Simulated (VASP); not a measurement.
# YMn3 (Pm-3m) in VASP: notebook

YMn3 is run at these levels: PBE; tasks: single point, relaxation of cell and atoms.

All numbers are computed with VASP 6.6.1; they aren't measurements. Logs are shortened: lines on timing, memory, paths and dates and some standing lists are left out, and cuts for length are marked.

## Step 1: The cell of the first run

It takes space group Pm-3m (No. 221, cubic). The conventional cell has a = 4.101 Å, b = 4.101 Å, c = 4.101 Å, α = 90.00°, β = 90.00°, γ = 90.00°. Within 3.8 Å of Mn (site symmetry 4/mmm) lie 8 Mn at 2.90 Å and 4 Y at 2.90 Å. Y (site symmetry m-3m) has 12 Mn at 2.90 Å within 3.8 Å.

## Step 2: Single point, PBE

Input file INCAR:

```
SYSTEM = YMn3
ALGO = Fast ; EDIFF = 1E-7
ENCUT = 520 ; GGA = PE
ISIF = 2 ; ISMEAR = 0
LASPH = .True. ; LCHARG = .True.
LELF = .True. ; LREAL = .False.
LVHAR = .True. ; LWAVE = .False.
NBANDS = 33 ; NELM = 80
PREC = Accurate ; SIGMA = 0.1
```

Input file KPOINTS:

```
k-points
0
Gamma
  10 10 10
  0 0 0
```

Input file POSCAR:

```
YMn3
1.0
    4.1008586498      0.0000000000      0.0000000000
    0.0000000000      4.1008586498      0.0000000000
    0.0000000000      0.0000000000      4.1008586498
Mn Y
3 1
Direct
    0.0000000000      0.5000000000      0.5000000000
    0.5000000000      0.0000000000      0.5000000000
    0.5000000000      0.5000000000      0.0000000000
    0.0000000000      0.0000000000      0.0000000000
```

Potentials or basis: VASP PAW PBE potentials, release 64 (Mn_pv, Y_sv).

The run is started by

```bash
$ cat potpaw_PBE.64/Mn_pv/POTCAR potpaw_PBE.64/Y_sv/POTCAR > POTCAR
$ mpirun -np 1 vasp_std > vasp.out
```

OUTCAR:

```text
SYSTEM = YMn3
   EDIFF = 1E-7
   ENCUT = 520
   GGA = PE
   ISIF = 2
   ISMEAR = 0
   LASPH = .True.
   LREAL = .False.
   NELM = 80
   PREC = Accurate

 ion  position               nearest neighbor table
   1  0.000  0.500  0.500-   2 2.90   3 2.90   4 2.90   3 2.90   4 2.90   2 2.90   4 2.90   4 2.90
                             2 2.90   3 2.90   3 2.90   2 2.90
   2  0.500  0.000  0.500-   1 2.90   3 2.90   4 2.90   3 2.90   4 2.90   1 2.90   3 2.90   3 2.90
                             1 2.90   4 2.90   4 2.90   1 2.90
   3  0.500  0.500  0.000-   1 2.90   2 2.90   4 2.90   1 2.90   2 2.90   2 2.90   4 2.90   2 2.90
                             1 2.90   4 2.90   1 2.90   4 2.90
   4  0.000  0.000  0.000-   1 2.90   2 2.90   3 2.90   1 2.90   2 2.90   1 2.90   3 2.90   1 2.90
                             2 2.90   3 2.90   2 2.90   3 2.90

  LATTYP: Found a simple cubic cell.
 ALAT       =     4.1008586498

  Lattice vectors:

 A1 = (   4.1008586498,   0.0000000000,   0.0000000000)
 A2 = (   0.0000000000,   4.1008586498,   0.0000000000)
 A3 = (   0.0000000000,   0.0000000000,   4.1008586498)

Analysis of symmetry for initial positions (statically):
=====================================================================
 Subroutine PRICEL returns:
 Original cell was already a primitive cell.

 Routine SETGRP: Setting up the symmetry group for a
 simple cubic supercell.

 Subroutine GETGRP returns: Found 48 space group operations
 (whereof 48 operations were pure point group operations)
 out of a pool of 48 trial point group operations.

The static configuration has the point symmetry O_h .

Analysis of symmetry for dynamics (positions and initial velocities):
=====================================================================
 Subroutine PRICEL returns:
 Original cell was already a primitive cell.

 Routine SETGRP: Setting up the symmetry group for a
 simple cubic supercell.

 Subroutine GETGRP returns: Found 48 space group operations
 (whereof 48 operations were pure point group operations)
 out of a pool of 48 trial point group operations.

The dynamic configuration has the point symmetry O_h .

 Subroutine INISYM returns: Found 48 space group operations
 (whereof 48 operations are pure point group operations),
 and found     1 'primitive' translations

----------------------------------------------------------------------------------------

                                     Primitive cell

  volume of cell :      68.9643

  direct lattice vectors                    reciprocal lattice vectors
     4.100858650  0.000000000  0.000000000     0.243851370  0.000000000  0.000000000
     0.000000000  4.100858650  0.000000000     0.000000000  0.243851370  0.000000000
     0.000000000  0.000000000  4.100858650     0.000000000  0.000000000  0.243851370

  length of vectors
     4.100858650  4.100858650  4.100858650     0.243851370  0.243851370  0.243851370

  position of ions in fractional coordinates (direct lattice)
     0.000000000  0.500000000  0.500000000
     0.500000000  0.000000000  0.500000000
     0.500000000  0.500000000  0.000000000
     0.000000000  0.000000000  0.000000000

  ion indices of the primitive-cell ions
   primitive index   ion index
                 1           1
                 2           2
                 3           3
                 4           4

----------------------------------------------------------------------------------------

 KPOINTS: k-points

Automatic generation of k-mesh.
 Grid dimensions read from file:
 generate k-points for:   10   10   10

 Generating k-lattice:

  Cartesian coordinates                     Fractional coordinates (reciprocal lattice)
     0.024385137  0.000000000  0.000000000     0.100000000  0.000000000  0.000000000
     0.000000000  0.024385137  0.000000000     0.000000000  0.100000000  0.000000000
     0.000000000  0.000000000  0.024385137     0.000000000  0.000000000  0.100000000

  Length of vectors
     0.024385137  0.024385137  0.024385137

  Shift w.r.t. Gamma in fractional coordinates (k-lattice)
     0.000000000  0.000000000  0.000000000

 Subroutine IBZKPT returns following result:
 ===========================================

 Found     56 irreducible k-points:

 Following reciprocal coordinates:
            Coordinates               Weight
  0.000000  0.000000  0.000000      1.000000
  0.100000  0.000000  0.000000      6.000000
  0.200000  0.000000  0.000000      6.000000
  0.300000  0.000000  0.000000      6.000000
  0.400000  0.000000  0.000000      6.000000
  0.500000  0.000000  0.000000      3.000000
[... 16 lines left out ...]
  0.200000  0.100000  0.100000     24.000000
  0.300000  0.100000  0.100000     24.000000
 [... further k-points ...]
   k-points           NKPTS =     56   k-points in BZ     NKDIM =     56   number of bands    NBANDS=     33
   number of dos      NEDOS =    301   number of ions     NIONS =      4
   total plane-waves  NPLWV =  27000
   dimension x,y,z NGX =    30 NGY =   30 NGZ =   30
   dimension x,y,z NGXF=    60 NGYF=   60 NGZF=   60
   ions per type =               3   1
   NGX,Y,Z   is equivalent  to a cutoff of  12.16, 12.16, 12.16 a.u.
   NGXF,Y,Z  is equivalent  to a cutoff of  24.32, 24.32, 24.32 a.u.
 SYSTEM =  YMn3
   PREC   = accura    normal or accurate (medium, high low for compatibility)
   ISTART =      0    job   : 0-new  1-cont  2-samecut
   ICHARG =      2    charge: 1-file 2-atom 10-const
   ISPIN  =      1    spin polarized calculation?
   LNONCOLLINEAR =      F non collinear calculations
   LSORBIT =      F    spin-orbit coupling
   LASPH  =      T    aspherical Exc in radial PAW
   ENCUT  =  520.0 eV  38.22 Ry    6.18 a.u.   7.62  7.62  7.62*2*pi/ulx,y,z
   NELM   =     80;   NELMIN=  2; NELMDL= -5     # of ELM steps
   EDIFF  = 0.1E-06   stopping-criterion for ELM
   LREAL  =      F    real-space projection
   EDIFFG = 0.1E-05   stopping-criterion for IOM
   NSW    =      0    number of steps for IOM
   IBRION =     -1    ionic relax: 0-MD 1-quasi-New 2-CG
   NFREE  =      0    steps in history (QN), initial steepest desc. (CG)
   ISIF   =      2    stress and relaxation
   ISYM   =      2    0-nonsym 1-usesym 2-fastsym
   POTIM  = 0.5000    time-step for ionic-motion
   TEBEG  =    0.0;   TEEND  =   0.0 temperature during run
   PSTRESS=    0.0 pullay stress
   NELECT =      50.0000    total number of electrons
   NUPDOWN=      -1.0000    fix difference up-down
   EMIN   =  10.00;   EMAX   =-10.00  energy-range for DOS
   EFERMI =   0.00;   METHOD = LEGACY
   ISMEAR =     0;   SIGMA  =   0.10  broadening in eV -4-tet -1-fermi 0-gaus
   EFERMI_NEDOS =   21; number of points for ismear=-14 and -15
   IALGO  =     68    algorithm
   IMIX   =      4    mixing-type and parameters
     AMIX     =   0.40;   BMIX     =  1.00
     AMIX_MAG =   1.60;   BMIX_MAG =  1.00
  volume/ion in A,a.u.               =      17.24       116.35
  Fermi-wavevector in a.u.,A,eV,Ry     =   1.470698  2.779215 29.428738  2.162951
  Thomas-Fermi vector in A             =   2.585923
   LORBIT       =      0    0 simple, 1 ext, 2 COOP (PROOUT), +10 PAW based schemes
   GGA     = PE    functional components
   LHFCALC =     F    Hartree Fock is set to
   AEXX    =    0.0000 exact exchange contribution
   IVDW    =     0    specifies the selected vdW correction
   LEPSILON=     F    determine dielectric tensor
   LRPA    =     F    only Hartree local field effects (RPA)
 non-spin polarized calculation
 RMM-DIIS sequential band-by-band and
 Gauss-broadening in eV      SIGMA  =   0.10
  energy-cutoff  :      520.00
  volume of cell :       68.96
 maximum number of plane-waves:      1875
   NGX = 15   NGY = 15   NGZ = 15

 number of electron      49.9999992 magnetization

 Free energy of the ion-electron system (eV)
  ---------------------------------------------------
  ext. energy  EPLUGINS =         0.00000000
  ---------------------------------------------------
  free energy    TOTEN  =       -29.44823723 eV

  energy without entropy =      -29.38212321  energy(sigma->0) =      -29.41518022

 E-fermi :   5.5960     XC(G=0): -11.6125

 val. band max:        5.5929293267   @ k =   0.3000   0.1000   0.0000
 cond. band min:       5.5963149427   @ k =   0.3000   0.2000   0.1000
 fundamental gap:      0.0033856160
 Fermi energy:         5.5960200076

 k-point     1 :       0.0000    0.0000    0.0000
  band No.  band energies     occupation
      1     -42.0695      2.00000
      2     -42.0695      2.00000
      3     -42.0695      2.00000
      4     -41.9323      2.00000
      5     -41.9323      2.00000
      6     -41.9323      2.00000
[... 25 lines left out ...]
     32       8.6009      0.00000
     33       9.2050      0.00000

 k-point     2 :       0.1000    0.0000    0.0000
  band No.  band energies     occupation
      1     -42.0686      2.00000
      2     -42.0686      2.00000
      3     -42.0679      2.00000
      4     -41.9327      2.00000
      5     -41.9327      2.00000
      6     -41.9324      2.00000
[... 25 lines left out ...]
     32       8.6347      0.00000
     33       9.1634      0.00000

 k-point     3 :       0.2000    0.0000    0.0000
  band No.  band energies     occupation
      1     -42.0661      2.00000
      2     -42.0661      2.00000
      3     -42.0634      2.00000
      4     -41.9343      2.00000
      5     -41.9342      2.00000
      6     -41.9342      2.00000
[... 25 lines left out ...]
     32       8.5727      0.00000
     33       9.0187      0.00000

 k-point     4 :       0.3000    0.0000    0.0000
  band No.  band energies     occupation
      1     -42.0629      2.00000
      2     -42.0629      2.00000
      3     -42.0573      2.00000
      4     -41.9417      2.00000
      5     -41.9367      2.00000
      6     -41.9367      2.00000
[... 673 lines left out ...]
     32       8.2333      0.00000
     33       9.6165      0.00000

 k-point    23 :       0.2000    0.1000    0.1000
  band No.  band energies     occupation
      1     -42.0756      2.00000
      2     -42.0600      2.00000
      3     -42.0543      2.00000
      4     -41.9429      2.00000
      5     -41.9414      2.00000
      6     -41.9358      2.00000
[... 25 lines left out ...]
     32       8.3184      0.00000
     33       9.1478      0.00000

 k-point    24 :       0.3000    0.1000    0.1000
  band No.  band energies     occupation
      1     -42.0755      2.00000
      2     -42.0570      2.00000
      3     -42.0459      2.00000
      4     -41.9510      2.00000
      5     -41.9462      2.00000
      6     -41.9356      2.00000
[... 25 lines left out ...]
     32       8.2939      0.00000
     33       8.7428      0.00000

 [... further k-points ...]

------------------------ aborting loop because EDIFF is reached ----------------------------------------

  FORCE on cell =-STRESS in cart. coord.  units (eV):
  Direction    XX          YY          ZZ          XY          YZ          ZX
  --------------------------------------------------------------------------------------
  -------------------------------------------------------------------------------------
  Total       -6.7472796     -6.7472796     -6.7472796     -0.0000000     -0.0000000      0.0000000
  in kB     -156.7526481   -156.7526481   -156.7526481     -0.0000000     -0.0000000      0.0000000
  external PRESSURE =    -156.7526481 kB  Pullay stress =       0.0000000 kB

 VOLUME and BASIS-vectors are now :
 -----------------------------------------------------------------------------
  energy-cutoff  :      520.00
  volume of cell :       68.96
      direct lattice vectors                 reciprocal lattice vectors
     4.100858650  0.000000000  0.000000000     0.243851370  0.000000000  0.000000000
     0.000000000  4.100858650  0.000000000     0.000000000  0.243851370  0.000000000
     0.000000000  0.000000000  4.100858650     0.000000000  0.000000000  0.243851370

 POSITION                                       TOTAL-FORCE (eV/Angst)
 -----------------------------------------------------------------------------------
      0.00000      2.05043      2.05043         0.000000      0.000000      0.000000
      2.05043      0.00000      2.05043         0.000000      0.000000      0.000000
      2.05043      2.05043      0.00000         0.000000      0.000000      0.000000
      0.00000      0.00000      0.00000         0.000000      0.000000      0.000000
 -----------------------------------------------------------------------------------
    total drift:                                0.000000      0.000000     -0.000000

  FREE ENERGIE OF THE ION-ELECTRON SYSTEM (eV)
  ---------------------------------------------------
  free  energy   TOTEN  =       -29.4482372301 eV

  energy  without entropy=      -29.3821232143  energy(sigma->0) =      -29.41518022
```

Run time: 73 s. Hardware: 1 thread of Intel Xeon 6975P-C (Granite Rapids), shared host; peak memory 0.25 GiB.

Results:

* Free energy: -29.4482 eV
* Pressure: -15.7 GPa
* Band gap on the k mesh: zero (bands 25 and 26 overlap by 0.79 eV)

Caveat: the cell stands under tension; the run has no spin polarisation. Spin polarisation is off, so any magnetic state and its effect on volume and gap are missing.

## Step 3: Single point, PBE

This run uses another cell than the first one, of 14.72 Å³/atom.

Input file INCAR:

```
SYSTEM = YMn3
  ALGO = Normal
  EDIFF = 1E-7
  ENCUT = 520
  GGA = PE
  ISIF = 2
  ISMEAR = 0
  LASPH = .True.
  LCHARG = .False.
  LREAL = .False.
  LWAVE = .False.
  NBANDS = 33
  NELM = 100
  PREC = Accurate
  SIGMA = 0.1
```

KPOINTS is that of step 2.

Input file POSCAR:

```
YMn3
1.0
    3.8901605809      0.0000000000      0.0000000000
    0.0000000000      3.8901605809      0.0000000000
    0.0000000000      0.0000000000      3.8901605809
Mn Y
3 1
Direct
    0.0000000000      0.5000000000      0.5000000000
    0.5000000000      0.0000000000      0.5000000000
    0.5000000000      0.5000000000      0.0000000000
    0.0000000000      0.0000000000      0.0000000000
```

Potentials or basis: VASP PAW PBE potentials, release 64 (Mn_pv, Y_sv).

The run is started by

```bash
$ cat potpaw_PBE.64/Mn_pv/POTCAR potpaw_PBE.64/Y_sv/POTCAR > POTCAR
$ mpirun -np 1 vasp_std > vasp.out
```

Wall time 50 s (1 thread of Intel Xeon 6975P-C (Granite Rapids), shared host); peak memory 0.25 GiB.

It converged, with:

```
Free energy            : -30.0142 eV
Pressure               : -0.1 GPa
Band gap on the k mesh : zero (bands 25 and 26 overlap by 0.93 eV)
```

Levels at points of the mesh, in eV from the Fermi level:
| k point | band 21 | band 22 | band 23 | band 24 | band 25 | band 26 | band 27 | band 28 | band 29 | band 30 |
| --- | --- | --- | --- | --- | --- | --- | --- | --- | --- | --- |
| (0.00, 0.00, 0.00) | -0.33 | -0.33 | -0.33 | 0.72 | 0.72 | 1.28 | 1.50 | 1.50 | 1.50 | 3.61 |
| (0.50, 0.00, 0.00) | -1.18 | -1.02 | -1.02 | -0.15 | 0.04 | 0.23 | 0.27 | 0.27 | 0.86 | 1.50 |
| (0.50, 0.50, 0.00) | -1.04 | -1.04 | -0.83 | -0.69 | -0.42 | -0.04 | 0.02 | 0.02 | 0.36 | 0.49 |
| (0.50, 0.50, 0.50) | -0.38 | -0.38 | -0.38 | -0.05 | -0.05 | 0.01 | 1.30 | 1.30 | 1.30 | 2.09 |

Caveat: the run has no spin polarisation. Spin polarisation is off, so any magnetic state and its effect on volume and gap are missing.

(Continued in part 2 of 2.)
